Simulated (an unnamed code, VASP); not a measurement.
Cd in VASP and in the unnamed code

Contents of POSCAR:

```
Cd
1.0
    0.0000000000      3.0772608027      3.0772608027
    3.0772608027      0.0000000000      3.0772608027
    3.0772608027      3.0772608027      0.0000000000
Cd
2
Direct
    0.1250000000      0.1250000000      0.1250000000
    0.8750000000      0.8750000000      0.8750000000
```

File INCAR.step1:

```
SYSTEM = Cd
ALGO = Normal
EDIFF = 1E-4
ENCUT = 600
GGA = PE
ISMEAR = -1
LASPH = .True.
LCHARG = .False.
LREAL = .False.
LWAVE = .True.
NELM = 80
PREC = Accurate
SIGMA = 0.1
```

Contents of INCAR.step2:

```
SYSTEM = Cd
ALGO = Normal
EDIFF = 1E-7
EDIFFG = -0.01
ENCUT = 600
IBRION = 2
ISIF = 3
ISMEAR = -1
ISTART = 1
LASPH = .True.
LCHARG = .False.
LMIXTAU = .True.
LREAL = .False.
LWAVE = .False.
METAGGA = R2SCAN
NELM = 80
NSW = 80
PREC = Accurate
SIGMA = 0.1
```

KPOINTS

```
k-points
0
Gamma
  9 9 9
  0 0 0
```

Input for the unnamed code:

```yaml
crystal:
  lattice:
    - [0.0, 3.0772608027, 3.0772608027]
    - [3.0772608027, 0.0, 3.0772608027]
    - [3.0772608027, 3.0772608027, 0.0]
  atoms:
    - { symbol: Cd, position: [0.125, 0.125, 0.125] }
    - { symbol: Cd, position: [0.875, 0.875, 0.875] }
hamiltonian:
  xc: r2scan
  pseudopotentials:
    kind: paw
    paw:
      Cd: "pseudopotentials/Cd.paw"
basis:
  ecutwfc: 500
  fft_grid_basis: typed
kpoints:
  mp_grid: { grid: [9, 9, 9], shift: [0, 0, 0] }
magnetization:
  spin_polarized: false
scf:
  occupations: { method: fermi_dirac, width: 0.1 }
relax:
  max_steps: 60
  f_tol: 0.01
  cell: {}
```

Alike in both runs: task relaxation of cell and atoms; functional r2SCAN; k mesh 9 × 9 × 9; occupations fermi-dirac, width 0.1 eV; no spin polarisation.

|  | VASP | unnamed code |
| --- | --- | --- |
| version | VASP 6.6.1 | unnamed code |
| potentials or method | VASP PAW PBE potentials, release 64 (Cd), cutoff 600 eV | plane waves (500 eV) with PAW, scalar-relativistic |
| valence electrons in the cell | 24 | 40 |

|  | VASP | unnamed code | unnamed code less VASP |
| --- | --- | --- | --- |
| relaxed volume (Å³/atom) | 34.80 | 34.44 | -0.358 |
| relaxed length of the cell vector where the two differ most in proportion (Å) | 4.617 | 4.601 | -0.0159 |

VASP's potentials were made for PBE, not for r2SCAN. VASP's potentials hold 24 valence electrons a cell and the unnamed code's 40, so a difference there can come from the potentials and not from the codes.

Noted on VASP's run: the volume moved by over 15 %.

Time and hardware:

|  | VASP | unnamed code |
| --- | --- | --- |
| wall time | not given | 57 s |
| run on | 1 core | 1 thread |
| processor | Intel Xeon 8259CL | Intel Xeon Platinum 8259CL (Skylake/Cascade Lake) |
| launch command | `mpirun -np 1 vasp_std > vasp.out` | `dft run input.yaml --threads 1 --pin off --max-ram 3584MiB --backend cpu --events-out ev --progress --plain --runs-dir out` |

Each run was timed once on a shared host, so it is rough. The unnamed code's time covers its whole relaxation, of 7 steps. The unnamed code was a development build.
